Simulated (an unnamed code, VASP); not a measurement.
## Two plane-wave programs on AlNi3

The input POSCAR:

```
AlNi3
1.0
    0.0000000000      2.8018887551      2.8018887551
    2.8018887551      0.0000000000      2.8018887551
    2.8018887551      2.8018887551      0.0000000000
Al Ni
1 3
Direct
    0.5000000000      0.5000000000      0.5000000000
    0.2500000000      0.2500000000      0.2500000000
    0.0000000000      0.0000000000      0.0000000000
    0.7500000000      0.7500000000      0.7500000000
```

File INCAR.step1:

```
SYSTEM = AlNi3
ALGO = Normal ; EDIFF = 1E-4
ENCUT = 520 ; GGA = PE
ISMEAR = 1 ; LASPH = .True.
LCHARG = .False. ; LREAL = .False.
LWAVE = .True. ; NBANDS = 24
NELM = 60 ; PREC = Accurate
SIGMA = 0.02
```

File INCAR.step2:

```
SYSTEM = AlNi3
ALGO = Normal ; EDIFF = 1E-6
ENCUT = 520 ; ISIF = 2
ISMEAR = 1 ; ISTART = 1
LASPH = .True. ; LCHARG = .True.
LELF = .True. ; LMIXTAU = .True.
LREAL = .False. ; LVHAR = .True.
LWAVE = .False. ; METAGGA = R2SCAN
NBANDS = 24 ; NELM = 60
PREC = Accurate ; SIGMA = 0.02
```

Contents of KPOINTS:

```
k-points
0
Gamma
  14 14 14
  0 0 0
```

Input for the unnamed code:

```yaml
crystal:
  lattice:
    - [0.0, 2.8018887551, 2.8018887551]
    - [2.8018887551, 0.0, 2.8018887551]
    - [2.8018887551, 2.8018887551, 0.0]
  atoms:
    - { symbol: Al, position: [0.5, 0.5, 0.5] }
    - { symbol: Ni, position: [0.25, 0.25, 0.25] }
    - { symbol: Ni, position: [0.0, 0.0, 0.0] }
    - { symbol: Ni, position: [0.75, 0.75, 0.75] }
basis:
  ecutwfc: 500
kpoints:
  mp_grid: { grid: [14, 14, 14] }
hamiltonian:
  xc: r2scan
scf:
  occupations: { method: cold, width: 0.02 }
output:
  forces: true
  stress: true
  eigenvalues: true
```

Alike in both runs: task single point; functional r2SCAN; k mesh 14 × 14 × 14; no spin polarisation.

|  | VASP | unnamed code |
| --- | --- | --- |
| version | VASP 6.6.1 | unnamed code |
| potentials or method | VASP PAW PBE potentials, release 64 (Al, Ni) | scalar-relativistic, plane waves, PAW |
| plane-wave cutoff (eV) | 520 | 500 |
| occupations | methfessel-paxton of order 1, width 0.02 eV | cold, width 0.02 eV |
| valence electrons in the cell | 33 | 57 |

|  | VASP | unnamed code | unnamed code less VASP |
| --- | --- | --- | --- |
| gap on the k mesh at the Fermi level (eV) | none | none | - |
| pressure (GPa) | 0.1 | 0.0 | -0.12 |

VASP's potentials were made for PBE, not for r2SCAN. A gap of «none» marks a metal or a gap that the smearing closes. VASP's potentials hold 33 valence electrons a cell and the unnamed code's 57, so a difference there can come from the potentials and not from the codes.

Time and hardware:

|  | unnamed code | VASP |
| --- | --- | --- |
| wall time | 23 s | not given |
| run on | 1 thread | 1 core |
| processor | virtual AMD Turin (Zen 5) | Intel Xeon 6975P-C (Granite Rapids) |
| launch command | `dft run input.yaml --threads 1 --pin off --max-ram 2560MiB --backend cpu --events-out ev --progress --plain --runs-dir out` | `mpirun -np 1 vasp_std > vasp.out` |

Each time is that of a single run on a shared host, so it is rough. A time includes anything else that the run computed. The unnamed code was a development build.
